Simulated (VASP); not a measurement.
Here is a VASP 6.6.1 calculation.

Contents of INCAR:

```
PREC = Accurate ; ENCUT = 600
EDIFF = 1E-6 ; ISMEAR = 0
SIGMA = 0.2 ; LREAL = False
LASPH = True ; NELM = 120
ALGO = Normal ; ISIF = 2
LWAVE = False ; LCHARG = False
GGA = PE ; NBANDS = 14
GGA_COMPAT = False
```

KPOINTS

```
regular mesh
0
Gamma
  6 6 6
```

POSCAR

```
Be3Cl
1.0
   -2.3155581302      2.3155581302      2.5269990821
    2.3155581302     -2.3155581302      2.5269990821
    2.3155581302      2.3155581302     -2.5269990821
Be Cl
3 1
Direct
    0.3296384031      0.8296384031      0.5000000000
    0.8296384031      0.3296384031      0.5000000000
    0.0089758416      0.0089758416      0.0000000000
    0.3957667423      0.3957667423      0.0000000000
```

Potentials or basis: VASP PAW PBE potentials, release 64 (Be, Cl).

Launch:

```console
$ cat potpaw_PBE.64/Be/POTCAR potpaw_PBE.64/Cl/POTCAR > POTCAR
$ mpirun -np 1 vasp_std > vasp.out
```

**Question.** Predict the pressure.

**Answer.** 0.0 GPa.

**Question.** Estimate the band gap on the k mesh.

**Answer.** Zero (an odd number of electrons rules out a gap without spin polarisation).

Stress tensor (GPa, compression positive):
```
 0.06  0.00  0.00
 0.00  0.06  0.00
 0.00  0.00 -0.22
```

Run time: the PBE single point behind this (4 atoms in its input) took 46 s of wall time on one MPI rank of Intel Xeon 8481C. The host was shared, so the time is rough.
